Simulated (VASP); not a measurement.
Here is a VASP 6.6.1 calculation.

File INCAR:

```
SYSTEM = MgSnO2
PREC = Accurate ; ENCUT = 750
EDIFF = 1E-6 ; ISMEAR = 0
SIGMA = 0.1 ; LREAL = .FALSE.
LASPH = .TRUE. ; NELM = 120
ALGO = Normal ; ISIF = 2
LWAVE = .FALSE. ; LCHARG = .FALSE.
GGA = PE ; NBANDS = 46
GGA_COMPAT = .FALSE.
```

KPOINTS

```
regular mesh
0
G
  6 6 1
  0 0 0
```

File POSCAR:

```
MgSnO2
1.0
    3.1504536219      0.0131480527      0.4059794272
   -1.5716936790      2.7301350437     -0.4098598713
    1.5139593869     -0.8573131924     12.7843792260
Mg Sn O
2 2 4
Direct
    0.0000392184      0.0000423417      0.9999983512
    0.0000072730      0.0000877453      0.5000041636
    0.5005437604      0.5003568677      0.2500021997
    1.4993045226      1.4992682024      0.7499983124
    0.3893232956      0.6108491117      0.4140138252
    0.3894380722      0.6108750525      0.9140127827
    0.6106558729      0.3892272207      0.0859857464
    0.6106879847      0.3892934582      0.5859846188
```

Potentials or basis: VASP PAW PBE potentials, release 64 (Mg_sv, Sn_d, O).

Launch:

```console
$ cat potpaw_PBE.64/Mg_sv/POTCAR potpaw_PBE.64/Sn_d/POTCAR potpaw_PBE.64/O/POTCAR > POTCAR
$ mpirun -np 1 vasp_std > vasp.out
```

Problem. Estimate the band gap on the k mesh.

Solution. 0.20 eV.

Problem. What does it give for the largest force?

Solution. 0.037 eV/Å.

Stress tensor (GPa, compression positive):
```
-0.24  0.01  0.00
 0.01 -0.23  0.03
 0.00  0.03  0.44
```

Caveat: the k points lie up to 0.51 Å⁻¹ apart; spin-orbit coupling is left out, which moves the levels of the heavy elements; an odd mesh through Γ misses points on the zone boundary, where band edges can lie.

Run time: the PBE single point behind this (8 atoms in its input) took 2.4 min (wall time) on one MPI rank of Intel Xeon Platinum 8375C (Ice Lake). The host was shared, so the time is rough.
